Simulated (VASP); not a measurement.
# Zr (Pm-3m) in VASP: a series of runs

The runs below take Zr through single point, relaxation of cell and atoms, with PBE.

All numbers are computed with VASP 6.6.1; they aren't measurements. Logs are shortened: lines on timing, memory, paths and dates and some standing lists are left out, and cuts for length are marked.

## 1. The cell of the first run

It takes space group Pm-3m (No. 221, cubic). The conventional cell has a = 2.871 Å, b = 2.871 Å, c = 2.871 Å, α = 90.00°, β = 90.00°, γ = 90.00°. Zr (site symmetry m-3m) has 6 Zr at 2.87 Å within 3.8 Å.

This isn't the form of Zr at room conditions, which is hcp.

## 2. Single point, PBE, collinear spin, zero start

INCAR reads:

```
PREC = Accurate
ENCUT = 500
EDIFF = 1E-6
ISMEAR = 1
SIGMA = 0.01
LREAL = F
LASPH = T
NELM = 200
ALGO = Normal
ISIF = 2
LWAVE = F
LCHARG = F
ISPIN = 2
MAGMOM = 0
LORBIT = 11
LMAXMIX = 4
GGA = PE
NBANDS = 16
GGA_COMPAT = F
```

KPOINTS reads:

```
Automatic mesh
0
Gamma
  13 13 13
```

POSCAR reads:

```
Zr
1.0
    2.8710313215      0.0000000000      0.0000000000
    0.0000000000      2.8710313215      0.0000000000
    0.0000000000      0.0000000000      2.8710313215
Zr
1
Direct
    0.0000000000      0.0000000000      0.0000000000
```

Potentials or basis: VASP PAW PBE potentials, release 64 (Zr_sv).

Run with:

```sh
cat potpaw_PBE.64/Zr_sv/POTCAR > POTCAR
mpirun -np 1 vasp_std > vasp.out
```

OUTCAR:

```text
PREC = Accurate
   ENCUT = 500
   EDIFF = 1E-6
   ISMEAR = 1
   LREAL = F
   LASPH = T
   NELM = 200
   ISIF = 2
   ISPIN = 2
   LORBIT = 11
   GGA = PE

 ion  position               nearest neighbor table
   1  0.000  0.000  0.000-

  LATTYP: Found a simple cubic cell.
 ALAT       =     2.8710313215

  Lattice vectors:

 A1 = (   2.8710313215,   0.0000000000,   0.0000000000)
 A2 = (   0.0000000000,   2.8710313215,   0.0000000000)
 A3 = (   0.0000000000,   0.0000000000,   2.8710313215)

Analysis of symmetry for initial positions (statically):
=====================================================================
 Subroutine PRICEL returns:
 Original cell was already a primitive cell.

 Routine SETGRP: Setting up the symmetry group for a
 simple cubic supercell.

 Subroutine GETGRP returns: Found 48 space group operations
 (whereof 48 operations were pure point group operations)
 out of a pool of 48 trial point group operations.

The static configuration has the point symmetry O_h .

Analysis of symmetry for dynamics (positions and initial velocities):
=====================================================================
 Subroutine PRICEL returns:
 Original cell was already a primitive cell.

 Routine SETGRP: Setting up the symmetry group for a
 simple cubic supercell.

 Subroutine GETGRP returns: Found 48 space group operations
 (whereof 48 operations were pure point group operations)
 out of a pool of 48 trial point group operations.

The dynamic configuration has the point symmetry O_h .

Analysis of structural, dynamic, and magnetic symmetry:
=====================================================================
 Subroutine PRICEL returns:
 Original cell was already a primitive cell.

 Routine SETGRP: Setting up the symmetry group for a
 simple cubic supercell.

 Subroutine GETGRP returns: Found 48 space group operations
 (whereof 48 operations were pure point group operations)
 out of a pool of 48 trial point group operations.

The overall configuration has the point symmetry O_h .

 Subroutine INISYM returns: Found 48 space group operations
 (whereof 48 operations are pure point group operations),
 and found     1 'primitive' translations

----------------------------------------------------------------------------------------

                                     Primitive cell

  volume of cell :      23.6654
[... 96 lines left out ...]
   TEBEG  =    0.0;   TEEND  =   0.0 temperature during run
   PSTRESS=    0.0 pullay stress
   NELECT =      12.0000    total number of electrons
   NUPDOWN=      -1.0000    fix difference up-down
   EMIN   =  10.00;   EMAX   =-10.00  energy-range for DOS
   EFERMI =   0.00;   METHOD = LEGACY
   ISMEAR =     1;   SIGMA  =   0.01  broadening in eV -4-tet -1-fermi 0-gaus
   EFERMI_NEDOS =   21; number of points for ismear=-14 and -15
   IALGO  =     38    algorithm
   IMIX   =      4    mixing-type and parameters
     AMIX     =   0.40;   BMIX     =  1.00
     AMIX_MAG =   1.60;   BMIX_MAG =  1.00
  volume/ion in A,a.u.               =      23.67       159.70
  Fermi-wavevector in a.u.,A,eV,Ry     =   1.305461  2.466964 23.187444  1.704229
  Thomas-Fermi vector in A             =   2.436329
   LORBIT       =     11    0 simple, 1 ext, 2 COOP (PROOUT), +10 PAW based schemes
   GGA     = PE    functional components
   LHFCALC =     F    Hartree Fock is set to
   AEXX    =    0.0000 exact exchange contribution
   IVDW    =     0    specifies the selected vdW correction
   LEPSILON=     F    determine dielectric tensor
   LRPA    =     F    only Hartree local field effects (RPA)
 spin polarized calculation
 Methfessel and Paxton  Order N= 1 SIGMA  =   0.01
  energy-cutoff  :      500.00
  volume of cell :       23.67
 maximum number of plane-waves:       621
 NGX is ok and might be reduce to    24
   NGX = 11   NGY = 11   NGZ = 11

 number of electron      11.9999999 magnetization       0.0000058

 number of electron      11.9999999 magnetization      -0.0000930

 Free energy of the ion-electron system (eV)
  ---------------------------------------------------
  ext. energy  EPLUGINS =         0.00000000
  ---------------------------------------------------
  free energy    TOTEN  =        -7.61720875 eV

  energy without entropy =       -7.61716932  energy(sigma->0) =       -7.61719560

 E-fermi :   8.5256     XC(G=0): -10.8995

 val. band max:        8.4993307582   @ k =   0.3077   0.2308   0.1538
 cond. band min:       8.5287201485   @ k =   0.4615   0.3077   0.2308
 fundamental gap:      0.0293893903
 Fermi energy:         8.5255757277

 spin component 1

 k-point     1 :       0.0000    0.0000    0.0000
  band No.  band energies     occupation
      1     -40.0796      1.00000
      2     -17.4314      1.00000
      3     -17.4314      1.00000
      4     -17.4314      1.00000
      5       3.3762      1.00000
      6       6.7176      1.00000
[... 435 lines left out ...]
      5       6.2444      1.00000
      6       7.6587      1.00000
[... 8 lines left out ...]
     15      27.6715      0.00000
     16      29.7598      0.00000

 [... further k-points ...]

 spin component 2

 k-point     1 :       0.0000    0.0000    0.0000
  band No.  band energies     occupation
      1     -40.0797      1.00000
      2     -17.4315      1.00000
      3     -17.4315      1.00000
      4     -17.4315      1.00000
      5       3.3762      1.00000
      6       6.7176      1.00000
[... 435 lines left out ...]
      5       6.2444      1.00000
      6       7.6586      1.00000
[... 8 lines left out ...]
     15      27.6714      0.00000
     16      29.7597      0.00000

 [... further k-points ...]
[... 5 lines left out ...]
  --------------------------------------------------------------------------------------
  -------------------------------------------------------------------------------------
  Total        0.6131711      0.6131711      0.6131711      0.0000000      0.0000000     -0.0000000
  in kB       41.5124595     41.5124595     41.5124595      0.0000000      0.0000000     -0.0000000
  external PRESSURE =      41.5124595 kB  Pullay stress =       0.0000000 kB

 VOLUME and BASIS-vectors are now :
 -----------------------------------------------------------------------------
  energy-cutoff  :      500.00
  volume of cell :       23.67
      direct lattice vectors                 reciprocal lattice vectors
     2.871031321  0.000000000  0.000000000     0.348306893  0.000000000  0.000000000
     0.000000000  2.871031321  0.000000000     0.000000000  0.348306893  0.000000000
     0.000000000  0.000000000  2.871031321     0.000000000  0.000000000  0.348306893

 POSITION                                       TOTAL-FORCE (eV/Angst)
 -----------------------------------------------------------------------------------
      0.00000      0.00000      0.00000         0.000000      0.000000      0.000000
 -----------------------------------------------------------------------------------
    total drift:                                0.000000      0.000000      0.000000

  FREE ENERGIE OF THE ION-ELECTRON SYSTEM (eV)
  ---------------------------------------------------
  free  energy   TOTEN  =        -7.6172087459 eV

  energy  without entropy=       -7.6171693178  energy(sigma->0) =       -7.61719560

 total charge

# of ion       s       p       d       tot
------------------------------------------
    1        2.245   5.919   1.883  10.047

 magnetization (x)

# of ion       s       p       d       tot
------------------------------------------
    1       -0.000  -0.000  -0.000  -0.000
```

It took 32 s on 1 thread of Intel Xeon (Emerald Rapids), shared host; peak memory 0.17 GiB.

What came out:

| Quantity | Value |
| --- | --- |
| Free energy | -7.6172 eV |
| Pressure | 4.2 GPa |
| Band gap on the k mesh | zero (filled and empty bands overlap) |
| Net moment | 0.00 μB per cell |
| Valence electrons inside the program's atomic spheres | Zr 10.05 |

Caveat: the cell stands under pressure.

## 3. Relaxation of cell and atoms, PBE

This run uses another cell than the first one, of 29.57 Å³/atom.

INCAR reads:

```
  ALGO = Normal
  EDIFF = 1E-7
  EDIFFG = -0.005
  ENCUT = 500
  GGA = PE
  GGA_COMPAT = F
  IBRION = 2
  ISIF = 3
  ISMEAR = -1
  LASPH = T
  LCHARG = F
  LREAL = F
  LWAVE = F
  NELM = 120
  NELMIN = 4
  NSW = 100
  PREC = Accurate
  SIGMA = 0.05
```

KPOINTS reads:

```
k-points
0
Gamma
  13 13 13
```

POSCAR reads:

```
Zr
1.0
    3.0921584080      0.0000000000      0.0000000000
    0.0000000000      3.0921584080      0.0000000000
    0.0000000000      0.0000000000      3.0921584080
Zr
1
Direct
    0.0000000000      0.0000000000      0.0000000000
```

Potentials or basis: VASP PAW PBE potentials, release 64 (Zr_sv).

Run with:

```sh
cat potpaw_PBE.64/Zr_sv/POTCAR > POTCAR
mpirun -np 1 vasp_std > vasp.out
```

It took 2.1 min on 1 thread of Intel Xeon (Emerald Rapids), shared host; peak memory 0.16 GiB.

The run converged. Its results:

```yaml
Free_energy: -7.6443 eV
Relaxed_volume: 24.91 Å³/atom
Relaxed_cell: a = 2.921 Å, b = 2.921 Å, c = 2.921 Å, α = 90.00°, β = 90.00°, γ = 90.00°
Space_group_after_relaxing_to_0.1_Å: Pm-3m (No. 221)
Energy_gained_by_relaxing: 147.7 meV/atom
Ionic_steps: 17
Pressure_after_relaxing: 0.0 GPa
Band_gap_on_the_k_mesh: zero (bands 6 and 7 overlap by 2.34 eV)
```

Step by step:
| step | energy change (eV) | largest force (eV/Å) | pressure (GPa) | volume (Å³) |
| --- | --- | --- | --- | --- |
| 1 | 0.0000 | 0.0000 | -8.84 | 29.57 |
| 2 | -0.1165 | 0.0000 | 5.84 | 23.12 |
| 3 | -0.1477 | 0.0000 | 0.07 | 24.89 |
| 4 | -0.1477 | 0.0000 | -0.18 | 24.98 |
| 5 | -0.1477 | 0.0000 | -0.18 | 24.97 |
| 6 | -0.1477 | 0.0000 | -0.16 | 24.97 |
| 7 | -0.1477 | 0.0000 | -0.16 | 24.97 |
| 8 | -0.1477 | 0.0000 | -0.16 | 24.97 |
| 9 | -0.1477 | 0.0000 | -0.16 | 24.97 |
| 10 | -0.1477 | 0.0000 | -0.16 | 24.97 |
| 11 | -0.1477 | 0.0000 | -0.16 | 24.97 |
| 12 | -0.1477 | 0.0000 | -0.15 | 24.96 |
| 13 | -0.1477 | 0.0000 | -0.14 | 24.96 |
| 14 | -0.1477 | 0.0000 | -0.11 | 24.95 |
| 15 | -0.1477 | 0.0000 | -0.05 | 24.93 |
| 16 | -0.1477 | 0.0000 | 0.07 | 24.89 |
| 17 | -0.1477 | 0.0000 | 0.00 | 24.91 |

Final structure:
```yaml
crystal:
  lattice:
    - [2.92059, 0.00000, 0.00000]
    - [0.00000, 2.92059, 0.00000]
    - [0.00000, 0.00000, 2.92059]
  atoms:
    - { symbol: Zr, position: [0.00000, 0.00000, 0.00000] }
```

Levels at points of the mesh, in eV from the Fermi level:
```tsv
k point	band 3	band 4	band 5	band 6	band 7	band 8	band 9	band 10
(0.00, 0.00, 0.00)	-26.09	-26.09	-5.04	-1.66	-1.66	5.51	5.51	5.51
```

Caveat: the volume moved by over 15 % at a fixed basis, so the end points are rough.

## 4. Relaxation of cell and atoms, PBE

This run uses another cell than the first one, of 29.57 Å³/atom.

INCAR reads:

```
SYSTEM = Zr
PREC     = Accurate       ! precision mode
ENCUT    = 500            ! plane-wave cutoff, eV
EDIFF    = 1E-7           ! SCF threshold, eV
ISMEAR   = -1             ! smearing method
SIGMA    = 0.05           ! smearing width, eV
LREAL    = .FALSE.        ! projectors in reciprocal space
LASPH    = .TRUE.         ! aspherical terms in the spheres
NELM     = 120            ! most SCF steps
ALGO     = Normal         ! electronic algorithm
ISIF     = 3              ! what is computed and relaxed
LWAVE    = .FALSE.        ! write WAVECAR
LCHARG   = .FALSE.        ! write CHGCAR
GGA      = PE             ! functional
IBRION   = 2              ! ionic algorithm
NSW      = 100            ! ionic steps
EDIFFG   = -0.005         ! ionic threshold
GGA_COMPAT= .FALSE.      
NELMIN   = 4
```

KPOINTS reads:

```
regular mesh
0
G
  13 13 13
  0 0 0
```

POSCAR is that of step 3.

Run with:

```sh
cat potpaw_PBE.64/Zr_sv/POTCAR > POTCAR
mpirun -np 1 vasp_std > vasp.out
```

It took 92 s on 1 thread of Intel Xeon 8481C, shared host; peak memory 0.16 GiB.

It converged, with:

* Free energy: -7.6443 eV
* Relaxed volume: 24.91 Å³/atom
* Relaxed cell: a = 2.921 Å, b = 2.921 Å, c = 2.921 Å, α = 90.00°, β = 90.00°, γ = 90.00°
* Space group after relaxing (to 0.1 Å): Pm-3m (No. 221)
* Energy gained by relaxing: 147.7 meV/atom
* Ionic steps: 17
* Pressure after relaxing: 0.0 GPa
* Band gap on the k mesh: zero (bands 6 and 7 overlap by 2.34 eV)

The path:
```csv
step,energy change (eV),largest force (eV/Å),pressure (GPa),volume (Å³)
1,0.0000,0.0000,-8.84,29.57
2,-0.1165,0.0000,5.84,23.12
3,-0.1477,0.0000,0.07,24.89
4,-0.1477,0.0000,-0.18,24.98
5,-0.1477,0.0000,-0.18,24.97
6,-0.1477,0.0000,-0.16,24.97
7,-0.1477,0.0000,-0.16,24.97
8,-0.1477,0.0000,-0.16,24.97
9,-0.1477,0.0000,-0.16,24.97
10,-0.1477,0.0000,-0.16,24.97
11,-0.1477,0.0000,-0.16,24.97
12,-0.1477,0.0000,-0.15,24.96
13,-0.1477,0.0000,-0.14,24.96
14,-0.1477,0.0000,-0.11,24.95
15,-0.1477,0.0000,-0.05,24.93
16,-0.1477,0.0000,0.07,24.89
17,-0.1477,0.0000,0.00,24.91
```

Final structure:
```cif
data_structure
_symmetry_space_group_name_H-M 'P 1'
_symmetry_Int_Tables_number 1
_cell_length_a 2.9206
_cell_length_b 2.9206
_cell_length_c 2.9206
_cell_angle_alpha 90.000
_cell_angle_beta 90.000
_cell_angle_gamma 90.000
_cell_volume 24.91
loop_
_atom_site_label
_atom_site_type_symbol
_atom_site_fract_x
_atom_site_fract_y
_atom_site_fract_z
_atom_site_occupancy
Zr1 Zr 0.00000 0.00000 0.00000 1
```

Levels at points of the mesh, in eV from the Fermi level:
```csv
k point,band 4,band 5,band 6,band 7,band 8,band 9
"(0.00, 0.00, 0.00)",-26.09,-5.04,-1.66,-1.66,5.51,5.51
```

Caveat: the volume moved by over 15 % at a fixed basis, so the end points are rough.

The gap in the log of VASP goes by the Fermi energy; the results here count the filled bands.